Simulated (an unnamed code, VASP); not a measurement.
# Cd3HgTe4 in VASP and in the unnamed code

INCAR

```
PREC = Accurate
ENCUT = 520
EDIFF = 1E-6
ISMEAR = 0
SIGMA = 0.2
LREAL = False
LASPH = True
NELM = 100
ALGO = Normal
ISIF = 2
LWAVE = False
LCHARG = False
GGA = PE
NBANDS = 46
```

File KPOINTS:

```
regular mesh
0
Gamma
  4 4 4
```

Contents of POSCAR:

```
Cd3HgTe4
1.0
    6.6293392000      0.0000000000      0.0000000000
    0.0000000000      6.6293392000      0.0000000000
    0.0000000000      0.0000000000      6.6293392000
Cd Hg Te
3 1 4
Direct
    0.0000000000      0.5000000000      0.5000000000
    0.5000000000      0.0000000000      0.5000000000
    0.5000000000      0.5000000000      0.0000000000
    0.0000000000      0.0000000000      0.0000000000
    0.7490520000      0.7490520000      0.2509480000
    0.7490520000      0.2509480000      0.7490520000
    0.2509480000      0.7490520000      0.7490520000
    0.2509480000      0.2509480000      0.2509480000
```

Input for the unnamed code:

```yaml
crystal:
  lattice:
    - [6.6293392, 0.0, 0.0]
    - [0.0, 6.6293392, 0.0]
    - [0.0, 0.0, 6.6293392]
  atoms:
    - { symbol: Cd, position: [0.0, 0.5, 0.5] }
    - { symbol: Cd, position: [0.5, 0.0, 0.5] }
    - { symbol: Cd, position: [0.5, 0.5, 0.0] }
    - { symbol: Hg, position: [0.0, 0.0, 0.0] }
    - { symbol: Te, position: [0.749052, 0.749052, 0.250948] }
    - { symbol: Te, position: [0.749052, 0.250948, 0.749052] }
    - { symbol: Te, position: [0.250948, 0.749052, 0.749052] }
    - { symbol: Te, position: [0.250948, 0.250948, 0.250948] }
basis:
  ecutwfc: 420
kpoints:
  mp_grid: { grid: [4, 4, 4] }
hamiltonian:
  xc: pbe
scf:
  occupations: { method: gaussian, width: 0.2 }
  lower_state_search: "off"
output:
  forces: true
  stress: true
  eigenvalues: true
```

Alike in both runs: task single point; functional PBE; k mesh 4 × 4 × 4; occupations gaussian, width 0.2 eV; no spin polarisation.

```csv
,VASP,unnamed code
version,VASP 6.6.1,unnamed code
potentials or method,"VASP PAW PBE potentials, release 64 (Cd, Hg, Te)","scalar-relativistic, plane waves, PAW"
plane-wave cutoff (eV),520,420
valence electrons in the cell,72,144
```

|  | VASP | unnamed code | unnamed code less VASP |
| --- | --- | --- | --- |
| gap on the k mesh at the Fermi level (eV) | 0.18 | 0.18 | +0.004 |
| least direct gap on the mesh (eV) | 0.18 | 0.18 | +0.004 |
| pressure (GPa) | 0.1 | 0.0 | -0.09 |

With one functional, cell and mesh, what is left measures potentials, basis and numerics. VASP's potentials hold 72 valence electrons a cell and the unnamed code's 144, so a difference there can come from the potentials and not from the codes.

Neither program's run includes spin-orbit coupling.

Cost of the runs:

|  | VASP | unnamed code |
| --- | --- | --- |
| wall time | not given | 2 s |
| run on | 1 core | 4 threads |
| processor | Intel Xeon Platinum 8259CL (Skylake/Cascade Lake) | AMD EPYC 9R45 (Zen 5) |
| launch command | `mpirun -np 1 vasp_std > vasp.out` | `dft run input.yaml --threads 4 --pin off --max-ram 8192MiB --backend cpu --events-out ev --progress --plain --runs-dir out` |

Each run was timed once on a shared host, so it is rough. A time includes anything else that the run computed. The unnamed code was a development build.
